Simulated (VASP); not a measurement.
Write the native input for VASP 6.6.1 that does the following.

| Item | Value |
| --- | --- |
| Task | relaxation of shape and atoms at fixed volume |
| Functional | PBE |
| Potentials or basis | VASP PAW PBE potentials, release 64 (Zn, O) |
| Cutoff | 600 eV |
| k mesh | 6 × 6 × 8 |
| Occupations | gaussian, width 0.02 eV |
| Spin | no spin polarisation |
| Dipole correction | no |
| Further INCAR settings | ALGO = Normal; EDIFF = 1e-07; IBRION = 2; EDIFFG = -0.01; NSW = 50; ISIF = 4 |

The structure of ZnO lies in POSCAR:

```
ZnO
1.0
    5.7340937850      0.0000000000      0.0000000000
    0.0000000000      5.7340937850      0.0000000000
    0.0000000000      0.0000000000      3.3250574524
Zn O
4 4
Direct
    0.1810282078      0.1810282078      0.5000000000
    0.8189717922      0.8189717922      0.5000000000
    0.6810282078      0.3189717922      0.0000000000
    0.3189717922      0.6810282078      0.0000000000
    0.8189945007      0.1810054993      0.5000000000
    0.1810054993      0.8189945007      0.5000000000
    0.6810054993      0.6810054993      0.0000000000
    0.3189945007      0.3189945007      0.0000000000
```

These files were run (other wordings do the same):

INCAR

```
SYSTEM = ZnO
PREC = Accurate
ENCUT = 600
EDIFF = 1E-7
ISMEAR = 0
SIGMA = 0.02
LREAL = .False.
LASPH = .True.
NELM = 100
ALGO = Normal
ISIF = 4
LWAVE = .False.
LCHARG = .False.
GGA = PE
IBRION = 2
NSW = 50
EDIFFG = -0.01
```

KPOINTS

```
Automatic mesh
0
Gamma
  6 6 8
  0 0 0
```

Potentials or basis: VASP PAW PBE potentials, release 64 (Zn, O).

Command:

```console
$ cat potpaw_PBE.64/Zn/POTCAR potpaw_PBE.64/O/POTCAR > POTCAR
$ mpirun -np 1 vasp_std > vasp.out
```

It gave:

```json
{"Energy gained by relaxing": "0.1 meV/atom", "Ionic steps": "4", "Pressure after relaxing": "-5.6 GPa", "Band gap on the k mesh": "0.66 eV"}
```

Caveat: semilocal functionals underestimate gaps, and a narrow one can read as zero.

It took 5.4 min on 1 thread of Intel(R) Xeon(R) 6975P-C (Granite Rapids) (shared host), peak memory 0.38 GiB.
